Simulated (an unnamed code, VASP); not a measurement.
## One calculation of Al6Co5Ni, two programs

Contents of INCAR:

```
SYSTEM = Al6Co5Ni
PREC = Accurate
ENCUT = 600
EDIFF = 1E-7
ISMEAR = 0
SIGMA = 0.1
LREAL = .FALSE.
LASPH = .TRUE.
NELM = 150
ALGO = Fast
ISIF = 3
LWAVE = .FALSE.
LCHARG = .FALSE.
ISPIN = 2
MAGMOM = 0 0 0 0 0 0 3 3 3 3 3 2
LORBIT = 11
LMAXMIX = 4
GGA = PE
IBRION = 2
NSW = 90
EDIFFG = -0.04
```

The input KPOINTS:

```
regular mesh
0
G
  4 4 2
  0 0 0
```

The input POSCAR:

```
Al6Co5Ni
1.0
    4.1903476400      0.0000000000      0.0000000000
    0.0000000000      4.1903476400      0.0000000000
    0.0000000000      0.0000000000      8.8890697000
Al Co Ni
6 5 1
Direct
    0.0000000000      0.5000000000      0.8333333300
    0.0000000000      0.5000000000      0.1666666700
    0.0000000000      0.5000000000      0.5000000000
    0.5000000000      0.0000000000      0.8333333300
    0.5000000000      0.0000000000      0.1666666700
    0.5000000000      0.0000000000      0.5000000000
    0.0000000000      0.0000000000      0.6666666700
    0.0000000000      0.0000000000      0.3333333300
    0.5000000000      0.5000000000      0.6666666700
    0.5000000000      0.5000000000      0.0000000000
    0.5000000000      0.5000000000      0.3333333300
    0.0000000000      0.0000000000      0.0000000000
```

Input for the unnamed code:

```yaml
crystal:
  lattice:
    - [4.19034764, 0.0, 0.0]
    - [0.0, 4.19034764, 0.0]
    - [0.0, 0.0, 8.8890697]
  atoms:
    - { symbol: Al, position: [0.0, 0.5, 0.83333333] }
    - { symbol: Al, position: [0.0, 0.5, 0.16666667] }
    - { symbol: Al, position: [0.0, 0.5, 0.5] }
    - { symbol: Al, position: [0.5, 0.0, 0.83333333] }
    - { symbol: Al, position: [0.5, 0.0, 0.16666667] }
    - { symbol: Al, position: [0.5, 0.0, 0.5] }
    - { symbol: Co, position: [0.0, 0.0, 0.66666667], spin: 3.0 }
    - { symbol: Co, position: [0.0, 0.0, 0.33333333], spin: 3.0 }
    - { symbol: Co, position: [0.5, 0.5, 0.66666667], spin: 3.0 }
    - { symbol: Co, position: [0.5, 0.5, 0.0], spin: 3.0 }
    - { symbol: Co, position: [0.5, 0.5, 0.33333333], spin: 3.0 }
    - { symbol: Ni, position: [0.0, 0.0, 0.0], spin: 2.0 }
basis:
  ecutwfc: 420
kpoints:
  mp_grid: { grid: [4, 4, 2] }
hamiltonian:
  xc: pbe
scf:
  occupations: { method: gaussian, width: 0.1 }
  lower_state_search: "off"
output:
  forces: true
  stress: true
  eigenvalues: true
  populations: true
magnetization:
  spin_polarized: true
relax:
  adjacent_minimum: "off"
  f_tol: 0.04
  max_steps: 70
  cell: { stress_tol: 0.4 }
```

Alike in both runs: task relaxation of cell and atoms; functional PBE; k mesh 4 × 4 × 2; occupations gaussian, width 0.1 eV; collinear spin.

```csv
,VASP,unnamed code
version,VASP 6.6.1,unnamed code
potentials or method,"VASP PAW PBE potentials, release 64 (Al, Co, Ni)","scalar-relativistic, plane waves, PAW"
plane-wave cutoff (eV),600,420
valence electrons in the cell,73,121
```

|  | VASP | unnamed code | unnamed code less VASP |
| --- | --- | --- | --- |
| gap on the k mesh at the Fermi level, each at its own relaxed structure (eV) | none | none | - |
| net moment per atom (μB) | 0.07 | 0.07 | -0.002 |
| size of the moment on the site where the two differ most (μB) | 0.05 | 0.02 | -0.034 |
| relaxed volume (Å³/atom) | 11.73 | 11.73 | -0.006 |
| relaxed length of the cell vector where the two differ most in proportion (Å) | 8.664 | 8.691 | +0.0269 |

Site moments also hang on the region over which each program counts them. A gap of «none» marks a metal or a gap that the smearing closes. VASP's potentials hold 73 valence electrons a cell and the unnamed code's 121, so a difference there can come from the potentials and not from the codes. The unnamed code's warnings: seeded moment not kept.

The k mesh is coarse, so the values compare programs but aren't converged.

Time and hardware:

|  | unnamed code | VASP |
| --- | --- | --- |
| wall time | 264 s | not given |
| run on | 4 threads | 1 core |
| processor | AMD EPYC (Zen 3) | virtual AMD Turin |
| launch command | `dft run input.yaml --threads 4 --pin off --max-ram 8192MiB --backend cpu --events-out ev --progress --plain --runs-dir out` | `mpirun -np 1 vasp_std > vasp.out` |

Each run was timed once on a host shared with other jobs, which can slow it. The unnamed code's time covers its whole relaxation, of 6 steps. The unnamed code was a development build. These times show the scale of the cost.
